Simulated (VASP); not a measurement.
Set up this calculation in VASP 6.6.1, as the native input.

```
Task                   : single point
Functional             : LDA
Potentials or basis    : VASP PAW LDA potentials, release 64 (W_sv, Se)
Cutoff                 : 520 eV
k mesh                 : 9 × 9 × 2
Occupations            : gaussian, width 0.02 eV
Spin                   : no spin polarisation
Dipole correction      : no
Further INCAR settings : ALGO = Normal; EDIFF = 1e-07; NBANDS = 35
```

The structure of WSe2 lies in POSCAR:

```
WSe2
1.0
    3.2497752219      0.0000000000      0.0000000000
   -1.6248876110      2.8143878988      0.0000000000
    0.0000000000      0.0000000000     12.8226996398
W Se
2 4
Direct
    0.6666666667      0.3333333333      0.7500000000
    0.3333333333      0.6666666667      0.2500000000
    0.3333333333      0.6666666667      0.8799868477
    0.6666666667      0.3333333333      0.3799868477
    0.3333333333      0.6666666667      0.6200131523
    0.6666666667      0.3333333333      0.1200131523
```

These files were run (other wordings do the same):

INCAR

```
SYSTEM = WSe2
PREC     = Accurate       ! precision mode
ENCUT    = 520            ! plane-wave cutoff, eV
EDIFF    = 1E-7           ! SCF threshold, eV
ISMEAR   = 0              ! smearing method
SIGMA    = 0.02           ! smearing width, eV
LREAL    = .FALSE.        ! projectors in reciprocal space
LASPH    = .TRUE.         ! aspherical terms in the spheres
NELM     = 60             ! most SCF steps
ALGO     = Normal         ! electronic algorithm
ISIF     = 2              ! what is computed and relaxed
LWAVE    = .FALSE.        ! write WAVECAR
LCHARG   = .FALSE.        ! write CHGCAR
NBANDS   = 35             ! bands
```

KPOINTS

```
Automatic mesh
0
G
  9 9 2
  0 0 0
```

Potentials or basis: VASP PAW LDA potentials, release 64 (W_sv, Se).

Command:

```sh
$ cat potpaw_LDA.64/W_sv/POTCAR potpaw_LDA.64/Se/POTCAR > POTCAR
$ mpirun -np 1 vasp_std > vasp.out
```

Results of the run:

| Item | Value |
| --- | --- |
| Pressure | 0.8 GPa |
| Largest force | 0.103 eV/Å |
| Band gap on the k mesh | 0.98 eV (least direct gap 1.62 eV) |

Caveat: spin-orbit coupling is left out, which moves the levels of the heavy elements.

It took 64 s on 1 thread of Intel(R) Xeon(R) Platinum 8259CL CPU @ 2.50GHz (Skylake/Cascade Lake) (shared host), peak memory 0.23 GiB.
